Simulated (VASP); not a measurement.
# Al (P-3m1) in VASP: further runs, part 3 of 3

VASP 6.6.1. The steps go on from the part before.

### 5 Single point, PBEsol (the distance across one plane changed)

Contents of INCAR:

```
PREC = Accurate ; ENCUT = 520
EDIFF = 1E-6 ; ISMEAR = 0
SIGMA = 0.15 ; LREAL = False
LASPH = True ; NELM = 60
ALGO = Fast ; ISIF = 2
LWAVE = False ; LCHARG = False
GGA = PS ; NBANDS = 18
```

Contents of KPOINTS:

```
regular mesh
0
Gamma
  19 19 4
```

Contents of POSCAR:

```
Al
1.0
    2.0239800000     -2.0239800000      0.0000000000
    2.0239800000      0.0000000000     -2.0239800000
    8.6732702692      8.6732702692      8.6732702692
Al
6
Direct
    0.6666666667      0.6666666667      0.0777705579
    0.0000000000      0.0000000000      0.8556317096
    0.3333333333      0.3333333333      0.2333427883
    0.6666666667      0.6666666667      0.5444872489
    0.0000000000      0.0000000000      0.3889150186
    0.3333333333      0.3333333333      0.7000594792
```

Potentials or basis: VASP PAW PBE potentials, release 64 (Al).

The run is started by

```console
$ cat potpaw_PBE.64/Al/POTCAR > POTCAR
$ mpirun -np 1 vasp_std > vasp.out
```

OUTCAR:

```text
PREC = Accurate
   ENCUT = 520
   EDIFF = 1E-6
   ISMEAR = 0
   LREAL = False
   LASPH = True
   NELM = 60
   ISIF = 2
   GGA = PS

 ion  position               nearest neighbor table
   1  0.667  0.667  0.078-   3 2.86   3 2.86   3 2.86
   2  0.000  0.000  0.856-   6 2.86   6 2.86   6 2.86
   3  0.333  0.333  0.233-   5 2.86   5 2.86   5 2.86   1 2.86   1 2.86   1 2.86
   4  0.667  0.667  0.544-   5 2.86   6 2.86   6 2.86   5 2.86   5 2.86   6 2.86
   5  0.000  0.000  0.389-   4 2.86   3 2.86   4 2.86   4 2.86   3 2.86   3 2.86
   6  0.333  0.333  0.700-   4 2.86   4 2.86   4 2.86   2 2.86   2 2.86   2 2.86

[... 714 lines left out ...]
  -------------------------------------------------------------------------------------
  Total       -2.2015118     -2.2015118     -2.2015118      0.0333037      0.0333037      0.0333037
  in kB      -33.0913919    -33.0913919    -33.0913919      0.5005950      0.5005950      0.5005950
  external PRESSURE =     -33.0913919 kB  Pullay stress =       0.0000000 kB

 VOLUME and BASIS-vectors are now :
 -----------------------------------------------------------------------------
  energy-cutoff  :      520.00
  volume of cell :      106.59
      direct lattice vectors                 reciprocal lattice vectors
     2.023980000 -2.023980000  0.000000000     0.164692009 -0.329384019  0.164692009
     2.023980000  0.000000000 -2.023980000     0.164692009  0.164692009 -0.329384019
     8.673270269  8.673270269  8.673270269     0.038432255  0.038432255  0.038432255

 POSITION                                       TOTAL-FORCE (eV/Angst)
 -----------------------------------------------------------------------------------
      3.37317     -0.67479     -0.67479        -0.243332     -0.243332     -0.243332
      7.42113      7.42113      7.42113         0.243332      0.243332      0.243332
      3.37317      1.34919      1.34919         0.020823      0.020823      0.020823
      7.42113      3.37317      3.37317        -0.001178     -0.001178     -0.001178
      3.37317      3.37317      3.37317         0.001178      0.001178      0.001178
      7.42113      5.39715      5.39715        -0.020823     -0.020823     -0.020823
 -----------------------------------------------------------------------------------
    total drift:                               -0.000001     -0.000001     -0.000001

  FREE ENERGIE OF THE ION-ELECTRON SYSTEM (eV)
  ---------------------------------------------------
  free  energy   TOTEN  =       -24.0824979150 eV

  energy  without entropy=      -24.0524274548  energy(sigma->0) =      -24.06746268
```

OSZICAR:

```text
N       E                     dE             d eps       ncg     rms          rms(c)
DAV:   1     0.121786819016E+02    0.12179E+02   -0.62498E+03  5400   0.795E+02
DAV:   2    -0.230435717986E+02   -0.35222E+02   -0.33381E+02  6876   0.102E+02
DAV:   3    -0.244552705803E+02   -0.14117E+01   -0.13656E+01  7414   0.169E+01
DAV:   4    -0.244746399432E+02   -0.19369E-01   -0.19280E-01  7010   0.215E+00
DAV:   5    -0.244749258026E+02   -0.28586E-03   -0.28585E-03  7300   0.299E-01    0.348E+00
RMM:   6    -0.243673095084E+02    0.10762E+00   -0.39052E-01  6085   0.128E+00    0.215E+00
RMM:   7    -0.241401136048E+02    0.22720E+00   -0.60715E-02  5883   0.626E-01    0.150E+00
RMM:   8    -0.240869883553E+02    0.53125E-01   -0.27394E-02  5757   0.646E-01    0.355E-01
RMM:   9    -0.240829536604E+02    0.40347E-02   -0.35256E-03  6384   0.277E-01    0.158E-01
RMM:  10    -0.240825532769E+02    0.40038E-03   -0.74815E-04  6474   0.135E-01    0.726E-02
RMM:  11    -0.240825039104E+02    0.49367E-04   -0.18566E-04  6575   0.699E-02    0.132E-02
RMM:  12    -0.240824997213E+02    0.41891E-05   -0.46327E-05  6508   0.409E-02    0.120E-02
RMM:  13    -0.240824985978E+02    0.11235E-05   -0.10553E-05  6602   0.180E-02    0.392E-03
RMM:  14    -0.240824979150E+02    0.68286E-06   -0.27455E-06  5377   0.101E-02
   1 F= -.24082498E+02 E0= -.24067463E+02  d E =-.300705E-01
```

Run time: 3.3 min. Hardware: 1 thread of AMD EPYC 9R45 (Zen 5), shared host; peak memory 0.34 GiB.

Results:

| Quantity | Value |
| --- | --- |
| Free energy | -24.0825 eV |
| Pressure | -3.3 GPa |
| Largest force | 0.421 eV/Å |
| Band gap on the k mesh | zero (bands 9 and 10 overlap by 4.37 eV) |

Forces on the atoms (eV/Å):
```
Al  -0.243 -0.243 -0.243
Al   0.243  0.243  0.243
Al   0.021  0.021  0.021
Al  -0.001 -0.001 -0.001
Al   0.001  0.001  0.001
Al  -0.021 -0.021 -0.021
```

Levels at points of the mesh, in eV from the Fermi level:
| k point | band 6 | band 7 | band 8 | band 9 | band 10 | band 11 |
| --- | --- | --- | --- | --- | --- | --- |
| (0.00, 0.00, 0.00) | -4.98 | -4.35 | -0.62 | 0.01 | 4.90 | 5.29 |
| (0.00, 0.00, 0.50) | -5.99 | -3.01 | -2.26 | 2.02 | 2.53 | 7.98 |

Caveat: the cell differs from its parent crystal (the distance across one plane changed); the cell stands under tension; the PAW data sets were made with another functional, which shifts forces and pressure a little.

### 6 Overview

| cell | further INCAR settings | gap on the mesh (eV) | pressure (GPa) | largest force (eV/Å) |
| --- | --- | --- | --- | --- |
| a = 2.862, b = 2.862, c = 13.723 Å, angles 90.0, 90.0, 60.0°, 6 atoms | ALGO = Fast; EDIFF = 1e-06; NBANDS = 18 | none | 0.5 | 1.17 |
| a = 2.862, b = 2.862, c = 14.523 Å, angles 90.0, 90.0, 60.0°, 6 atoms | ALGO = Fast; EDIFF = 1e-06; NBANDS = 18 | none | -3.2 | 0.51 |
| a = 2.862, b = 2.862, c = 14.773 Å, angles 90.0, 90.0, 60.0°, 6 atoms | ALGO = Fast; EDIFF = 1e-07; NBANDS = 18 | none | -3.3 | 0.49 |
| a = 2.862, b = 2.862, c = 15.023 Å, angles 90.0, 90.0, 60.0°, 6 atoms | ALGO = Fast; EDIFF = 1e-06; NBANDS = 18 | none | -3.3 | 0.42 |

Alike in all rows: task single point; level PBEsol; potentials or basis VASP PAW PBE potentials, release 64 (Al); no spin polarisation; k mesh 19 × 19 × 4; cutoff (eV) 520; smearing gaussian 0.15 eV.

Caveats: the PAW data sets were made with another functional, which shifts forces and pressure a little; the cell stands under tension (at least some runs).

Total energies depend on the potentials used, so only differences within one code and one set of settings carry meaning.
